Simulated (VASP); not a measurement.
The system is LuSi2Au2.

```
Au Lu Si
1.0
     0.00000    4.24920    0.00000
     4.24920    0.00000    0.00000
     2.12460    2.12460   -4.93717
Au Lu Si
2 1 2
Direct
  0.75000 0.25000 0.50000
  0.25000 0.75000 0.50000
  0.00000 0.00000 0.00000
  0.37500 0.37500 0.25000
  0.62500 0.62500 0.75000
```

Base run:

```yaml
Program: VASP 6.6.1
Functional: PBEsol
Potentials_or_basis: VASP PAW PBE potentials, release 64 (Au, Lu, Si)
Cutoff: 600 eV
k_mesh: 5 × 5 × 5
Occupations: fermi-dirac, width 0.1 eV
Spin: no spin polarisation
Hubbard_terms: Au d U = 5.0 eV
```

Its results: band gap on the k mesh zero (an odd number of electrons rules out a gap without spin polarisation); pressure -0.1 GPa; largest force 1.968 eV/Å.

Task: The run is repeated on the same cell with these changes: functional from PBEsol to PBE; hubbard terms from Au d U = 5.0 eV to none. What comes out?

Result: Band gap on the k mesh zero (an odd number of electrons rules out a gap without spin polarisation); pressure 6.5 GPa; largest force 2.322 eV/Å.

Several settings changed at once.

Caveats: spin-orbit coupling is left out, which moves the levels of the heavy elements; the PAW data sets were made with another functional, which shifts forces and pressure a little (at least some runs); U without spin polarisation on a metal has little footing (at least some runs); the U is typed as a test and isn't derived for this compound (at least some runs); the stress differs along the axes, from 2 to 9 GPa (at least some runs); forces of over 1 eV/Å act on the atoms, so gaps and moduli don't describe the material at rest (at least some runs).

Wall time of the runs with 5 atoms in the input: PBEsol+U single point, 57 s; PBE single point, 67 s. They ran on one MPI rank of Intel Xeon 8481C. Launch command: `mpirun -np 1 vasp_std > vasp.out`. The times give a sense of scale, and aren't a controlled comparison. The hosts were shared with other jobs, which can slow a run.
